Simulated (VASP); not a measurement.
A run of VASP 6.6.1 is set up as follows.

File INCAR:

```
PREC     = Accurate       # precision mode
ENCUT    = 520            # plane-wave cutoff, eV
EDIFF    = 1E-6           # SCF threshold, eV
ISMEAR   = 0              # smearing method
SIGMA    = 0.01           # smearing width, eV
LREAL    = False          # projectors in reciprocal space
LASPH    = True           # aspherical terms in the spheres
NELM     = 150            # most SCF steps
ALGO     = Normal         # electronic algorithm
ISIF     = 2              # what is computed and relaxed
LWAVE    = False          # write WAVECAR
LCHARG   = True           # write CHGCAR
ISPIN    = 2              # spin polarisation
MAGMOM   = 7 7 0 0        # initial moments
LORBIT   = 11             # projections on sites
LMAXMIX  = 6              # l up to which the mixer works
LDAU     = True           # DFT+U
LDAUTYPE = 2            
LDAUL    = 3 -1           # shell
LDAUU    = 5 0            # U, eV
LDAUJ    = 0 0          
LDAUPRINT= 1            
GGA      = PE             # functional
LELF     = True           # ELF
LVHAR    = True         
NBANDS   = 35             # bands
```

File KPOINTS:

```
Automatic mesh
0
Gamma
  1 1 1
```

POSCAR

```
EuS
1.0
   12.8900000000      0.0000000000      0.0000000000
    0.0000000000      9.0000000000      0.0000000000
    0.0000000000      0.0000000000     12.7100000000
Eu S
2 2
Direct
    0.5000799100      0.5000000000      0.6457498000
    0.5000799100      0.5000000000      0.3540519300
    0.6510512000      0.5000000000      0.4999008700
    0.3491078400      0.5000000000      0.4999008700
```

Potentials or basis: VASP PAW PBE potentials, release 64 (Eu, S).

Run with:

```bash
$ cat potpaw_PBE.64/Eu/POTCAR potpaw_PBE.64/S/POTCAR > POTCAR
$ mpirun -np 1 vasp_gam > vasp.out
```

Estimate the largest force.

0.630 eV/Å.

Estimate the site moments.

Eu +6.77; S -0.07 μB.

Predict the net moment.

14.00 μB per cell.

Estimate the gap between the frontier levels.

1.46 eV.

Eigenvalues of the final occupation matrices:
```
    site  spin  trace                         eigenvalues
site 1 f     1   6.84  0.97 0.98 0.98 0.98 0.98 0.98 0.98
site 1 f     2   0.01  0.00 0.00 0.00 0.00 0.00 0.00 0.00
site 2 f     1   6.84  0.97 0.98 0.98 0.98 0.98 0.98 0.98
site 2 f     2   0.01  0.00 0.00 0.00 0.00 0.00 0.00 0.00
```

Caveat: spin-orbit coupling is left out, which moves the levels of the heavy elements. The state reached can hang on the start; a lower one may exist.

Time and hardware: the PBE+U single point behind this (4 atoms in its input) took 7 min (wall time) on one MPI rank of AMD EPYC 9R14 (Zen 4). The host was shared with other jobs, which can slow a run.
